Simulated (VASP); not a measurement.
## Ti: single point with PBE

Crystal: Ti.

```
Ti
1.0
     4.56737    0.00000    0.00000
    -2.28369    3.95546    0.00000
     0.00000    0.00000    2.82624
Ti
3
Direct
  0.00000 0.00000 0.07961
  0.33333 0.66667 0.50000
  0.66667 0.33333 0.50000
```

This cell differs from its parent crystal: one atom moved.

```yaml
Program: VASP 6.6.1
Task: single point
Functional: PBE
Potentials_or_basis: VASP PAW PBE potentials, release 64 (Ti_sv)
Cutoff: 550 eV
k_mesh: 9 × 9 × 14
Occupations: gaussian, width 0.1 eV
Spin: no spin polarisation
Dipole_correction: no
Second_try: not_converged
Further_INCAR_settings: ALGO = All; EDIFF = 1e-06; NBANDS = 25
```

```
Pressure               : 1.3 GPa
Largest force          : 1.205 eV/Å
Band gap on the k mesh : zero (bands 18 and 19 overlap by 0.24 eV)
```

Forces in eV/Å, atoms in the order of the input:
```
Ti   0.000  0.000 -1.205
Ti   0.000  0.000  0.602
Ti   0.000  0.000  0.602
```

Stress tensor (GPa, compression positive):
```
1.40 0.00 0.00
0.00 1.40 0.00
0.00 0.00 0.97
```

Levels at points of the mesh, in eV from the Fermi level:
```tsv
k point	band 16	band 17	band 18	band 19	band 20	band 21
(0.00, 0.00, 0.00)	-0.68	-0.60	-0.60	0.02	0.57	1.27
(0.00, 0.00, 0.50)	-1.65	-1.57	-1.57	1.09	1.09	1.29
```

Run time: 50 s on 4 MPI ranks on Intel(R) Xeon(R) 6975P-C (Granite Rapids), on a shared host, peak memory 0.34 GiB a rank.

Caveat: the cell differs from its parent crystal (one atom moved); forces of over 1 eV/Å act on the atoms, so gaps and moduli don't describe the material at rest.
